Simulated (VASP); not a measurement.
The system is K3Ge.

```
Ge K
1.0
     0.00000    4.31101    4.31101
     4.31101    0.00000    4.31101
     4.31101    4.31101    0.00000
Ge K
1 3
Cartesian
  0.0000 0.0000 0.0000
  4.3110 4.3110 4.3110
  6.4665 6.4665 6.4665
  2.1555 2.1555 2.1555
```

* Program: VASP 6.6.1
* Task: relaxation of cell and atoms
* Functional: PBEsol
* Dispersion: D4
* Potentials or basis: VASP PAW PBE potentials, release 64 (Ge_d, K_sv)
* Cutoff: 600 eV
* k mesh: 6 × 6 × 6
* Occupations: fermi-dirac, width 0.05 eV
* Spin: no spin polarisation

At the start: pressure -0.7 GPa; volume 40.06 Å³/atom.

Problem. Where does the relaxation end?

Solution. Over 4 steps the energy falls by 8.1 meV/atom and the volume is 36.76 Å³/atom (-8.2 %); space group Fm-3m (No. 225, to 0.1 Å) before and after.

Step by step:
| step | energy change (eV) | largest force (eV/Å) | pressure (GPa) | volume (Å³) |
| --- | --- | --- | --- | --- |
| 1 | 0.0000 | 0.0000 | -0.73 | 160.24 |
| 2 | -0.0168 | 0.0000 | -0.53 | 156.01 |
| 3 | -0.0312 | 0.0000 | -0.17 | 149.69 |
| 4 | -0.0326 | 0.0000 | 0.00 | 147.02 |

Final structure:
```
Ge K
1.0
     0.00000    4.18907    4.18907
     4.18907    0.00000    4.18907
     4.18907    4.18907    0.00000
Ge K
1 3
Direct
  0.00000 0.00000 0.00000
  0.50000 0.50000 0.50000
  0.75000 0.75000 0.75000
  0.25000 0.25000 0.25000
```

Caveat: the PAW data sets were made with another functional, which shifts forces and pressure a little.

The PBEsol+D4 cell relaxation behind this (4 atoms in its input) needed 3.2 min of wall time on one MPI rank of AMD EPYC 9R45 (Zen 5). Launch command: `mpirun -np 1 vasp_std > vasp.out`. The host was shared, so the time is rough.
